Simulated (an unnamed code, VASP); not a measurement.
MgO in VASP and in the unnamed code

```
Mg O
1.0
     4.16071    0.00000    0.00000
     0.00000   -4.16071    0.00000
     0.00000    0.00000   -4.16071
Mg O
4 4
Cartesian
  -0.2206 -4.3813 -4.1607
  2.0804 -2.0804 -4.1607
  2.0804 -4.1607 -2.0804
  0.0000 -2.0804 -2.0804
  2.0804 0.0000 0.0000
  0.0000 -2.0804 0.0000
  0.0000 0.0000 -2.0804
  2.0804 -2.0804 -2.0804
```

Alike in both runs: task single point; functional LDA; k mesh 6 × 6 × 6; occupations gaussian, width 0.05 eV; no spin polarisation.

|  | VASP | unnamed code |
| --- | --- | --- |
| version | VASP 6.6.1 | unnamed code |
| potentials or method | VASP PAW LDA potentials, release 64 (Mg, O), cutoff 520 eV | scalar-relativistic, plane waves, PAW |
| valence electrons in the cell | 32 | 64 |

```tsv
	VASP	unnamed code	unnamed code less VASP
gap on the k mesh at the Fermi level (eV)	5.00	5.01	+0.004
least direct gap on the mesh (eV)	5.00	5.01	+0.004
pressure (GPa)	1.4	3.1	+1.70
traceless stress, the component that is largest in VASP (GPa)	-3.11	-2.99	+0.115
rms of the force components (eV/Å)	0.869	0.844	-0.0243
```

LDA's correlation is that of Perdew and Zunger in VASP and of Perdew and Wang (1992) in the unnamed code. Atom by atom the forces differ by 0.025 eV/Å (rms over components). VASP's potentials hold 32 valence electrons a cell and the unnamed code's 64, so a difference there can come from the potentials and not from the codes.

How long it took:

|  | VASP | unnamed code |
| --- | --- | --- |
| wall time | not given | 12 s |
| run on | 1 core | 2 threads |
| processor | Intel Xeon Platinum 8488C (Sapphire Rapids) | Arm Neoverse N1 |
| launch command | `mpirun -np 1 vasp_std > vasp.out` | `dft run input.yaml --threads 2 --pin off --max-ram 4096MiB --backend cpu --events-out ev --progress --plain --runs-dir out` |

Each run was timed once on a shared host, so it is rough. A time includes anything else that the run computed. The unnamed code was a development build. These times show the scale of the cost.
